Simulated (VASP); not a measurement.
Write the native input for VASP 6.6.1 that does the following.

```
Task                   : relaxation of shape and atoms at fixed volume
Functional             : r2SCAN
Potentials or basis    : VASP PAW PBE potentials, release 64 (Ti_sv, Al)
Cutoff                 : 550 eV
k mesh                 : 16 × 16 × 16
Occupations            : gaussian, width 0.1 eV
Spin                   : no spin polarisation
Dipole correction      : no
Further INCAR settings : ALGO = Normal; EDIFF = 1e-07; IBRION = 2; EDIFFG = -0.01; NSW = 50; ISIF = 4
```

The system is TiAl3.

```
CELL_PARAMETERS angstrom
-1.89269 1.89269 4.23866
1.89269 -1.89269 4.23866
1.89269 1.89269 -4.23866
ATOMIC_POSITIONS crystal
Ti 0.00000 0.00000 0.00000
Al 0.50000 0.50000 0.00000
Al 0.75000 0.25000 0.50000
Al 0.25000 0.75000 0.50000
```

The input as run:

POSCAR

```
TiAl3
1.0
   -1.8926858997      1.8926858997      4.2386604127
    1.8926858997     -1.8926858997      4.2386604127
    1.8926858997      1.8926858997     -4.2386604127
Ti Al
1 3
Direct
    0.0000000000      0.0000000000      0.0000000000
    0.5000000000      0.5000000000      0.0000000000
    0.7500000000      0.2500000000      0.5000000000
    0.2500000000      0.7500000000      0.5000000000
```

INCAR.step1

```
SYSTEM = TiAl3
  PREC = Accurate
  ENCUT = 550
  ISMEAR = 0
  SIGMA = 0.1
  LREAL = .False.
  LASPH = .True.
  NELM = 120
  GGA = PE
  ALGO = Normal
  EDIFF = 1E-5
  LWAVE = .True.
  LCHARG = .False.
  GGA_COMPAT = .False.
  IBRION = 2
  ISIF = 3
  EDIFFG = -0.005
  NELMIN = 4
  NSW = 100
  KPAR = 4
```

INCAR.step2

```
SYSTEM = TiAl3
  PREC = Accurate
  ENCUT = 550
  EDIFF = 1E-7
  ISMEAR = 0
  SIGMA = 0.1
  LREAL = .False.
  LASPH = .True.
  NELM = 120
  ALGO = Normal
  ISIF = 4
  LWAVE = .False.
  LCHARG = .False.
  METAGGA = R2SCAN
  LMIXTAU = .True.
  IBRION = 2
  NSW = 50
  EDIFFG = -0.01
  ISTART = 1
  GGA_COMPAT = .False.
  NELMIN = 4
  KPAR = 4
```

KPOINTS

```
regular mesh
0
Gamma
  16 16 16
  0 0 0
```

Potentials or basis: VASP PAW PBE potentials, release 64 (Ti_sv, Al).

Command:

```sh
$ cat potpaw_PBE.64/Ti_sv/POTCAR potpaw_PBE.64/Al/POTCAR > POTCAR
$ cp INCAR.step1 INCAR
$ mpirun -np 4 vasp_std > vasp.out
$ cp INCAR.step2 INCAR
$ mpirun -np 4 vasp_std > vasp.out
```

It gave:

```yaml
Pressure_after_relaxing: 3.6 GPa
Band_gap_on_the_k_mesh: zero (an odd number of electrons rules out a gap without spin polarisation)
```

Caveat: the PAW data sets were made with another functional, which shifts forces and pressure a little.

Wall time 6.7 min on 4 MPI ranks on Intel(R) Xeon(R) 6975P-C (Granite Rapids), on a shared host, peak memory 0.52 GiB a rank.
